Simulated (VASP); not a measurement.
Set up this calculation in VASP 6.6.1, as the native input.

* Task: single point
* Functional: PBE
* Potentials or basis: VASP PAW PBE potentials, release 64 (Mg, F)
* Cutoff: 600 eV
* k mesh: 9 × 9 × 4
* Occupations: gaussian, width 0.02 eV
* Spin: no spin polarisation
* Dipole correction: no
* Further INCAR settings: ALGO = Normal; EDIFF = 1e-06; NBANDS = 15

The structure of MgF2 lies in POSCAR:

```
MgF2
1.0
    2.9852487571      0.0000000000      0.0000000000
   -1.4926243785      2.5853012603      0.0000000000
    0.0000000000      0.0000000000      5.8321953855
Mg F
1 2
Direct
    0.0000000000      0.0000000000      0.0000000000
    0.3333333333      0.6666666667      0.1951175203
    0.3333333333      0.6666666667      0.8048824797
```

These files were run (other wordings do the same):

INCAR

```
SYSTEM = MgF2
PREC = Accurate ; ENCUT = 600
EDIFF = 1E-6 ; ISMEAR = 0
SIGMA = 0.02 ; LREAL = .FALSE.
LASPH = .TRUE. ; NELM = 120
ALGO = Normal ; ISIF = 2
LWAVE = .FALSE. ; LCHARG = .TRUE.
GGA = PE ; LELF = .TRUE.
LVHAR = .TRUE. ; NBANDS = 15
GGA_COMPAT = .FALSE.
```

KPOINTS

```
regular mesh
0
G
  9 9 4
  0 0 0
```

Potentials or basis: VASP PAW PBE potentials, release 64 (Mg, F).

Run with:

```sh
$ cat potpaw_PBE.64/Mg/POTCAR potpaw_PBE.64/F/POTCAR > POTCAR
$ mpirun -np 1 vasp_std > vasp.out
```

It gave:

```
Pressure               : -0.6 GPa
Largest force          : 0.036 eV/Å
Band gap on the k mesh : 5.45 eV (least direct gap 5.67 eV)
```

Caveat: an odd mesh through Γ misses points on the zone boundary, where band edges can lie.

Wall time 20 s on 1 thread of AMD EPYC 7R43 64-Core Processor (Zen 3), on a shared host, peak memory 0.15 GiB.
